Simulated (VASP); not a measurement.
Set up this calculation in VASP 6.6.1, as the native input.

```
Task                   : single point
Functional             : PBE
Potentials or basis    : VASP PAW PBE potentials, release 64 (Al, Ni)
Cutoff                 : 600 eV
k mesh                 : 6 × 4 × 4
Occupations            : gaussian, width 0.1 eV
Spin                   : no spin polarisation
Dipole correction      : no
Further INCAR settings : ALGO = Normal; EDIFF = 1e-06; NBANDS = 36
```

The structure of AlNi lies in POSCAR:

```
AlNi
1.0
   -1.6830039308     -3.8768797673     -1.8582851838
   -3.1737995835      1.8472139166      1.8485288398
    0.0008741909      4.0371964404     -4.0380779048
Al Ni
4 4
Direct
    0.5173956735      0.3077583423      0.8794254036
    0.5173956735      0.3077583423      0.3794254036
   -0.0173956735     -0.0577583423      0.4955745964
   -0.0173956735     -0.0577583423     -0.0044254036
    0.5045476933      0.8028890603      0.6261038671
   -0.0045476933      0.4471109397      0.7488961329
    0.5045476933      0.8028890603      0.1261038671
   -0.0045476933      0.4471109397      0.2488961329
```

The input as run:

INCAR

```
SYSTEM = AlNi
ALGO     = Normal         ! electronic algorithm
EDIFF    = 1E-6           ! SCF threshold, eV
ENCUT    = 600            ! plane-wave cutoff, eV
GGA      = PE             ! functional
GGA_COMPAT= .False.      
ISIF     = 2              ! what is computed and relaxed
ISMEAR   = 0              ! smearing method
LASPH    = .True.         ! aspherical terms in the spheres
LCHARG   = .False.        ! write CHGCAR
LREAL    = .False.        ! projectors in reciprocal space
LWAVE    = .False.        ! write WAVECAR
NBANDS   = 36             ! bands
NELM     = 120            ! most SCF steps
PREC     = Accurate       ! precision mode
SIGMA    = 0.1            ! smearing width, eV
```

KPOINTS

```
k-points
0
Gamma
  6 4 4
  0 0 0
```

Potentials or basis: VASP PAW PBE potentials, release 64 (Al, Ni).

Launch:

```bash
$ cat potpaw_PBE.64/Al/POTCAR potpaw_PBE.64/Ni/POTCAR > POTCAR
$ mpirun -np 1 vasp_std > vasp.out
```

Results of the run:

```
Pressure               : 0.1 GPa
Largest force          : 0.017 eV/Å
Band gap on the k mesh : zero (bands 26 and 27 overlap by 1.22 eV)
```

Caveat: the k points lie up to 0.40 Å⁻¹ apart, too coarse for converged energies and pressures of a metal.

Wall time 5.2 min on 1 thread of Oxide Virtual Turin-like Processor (shared host), peak memory 0.31 GiB.
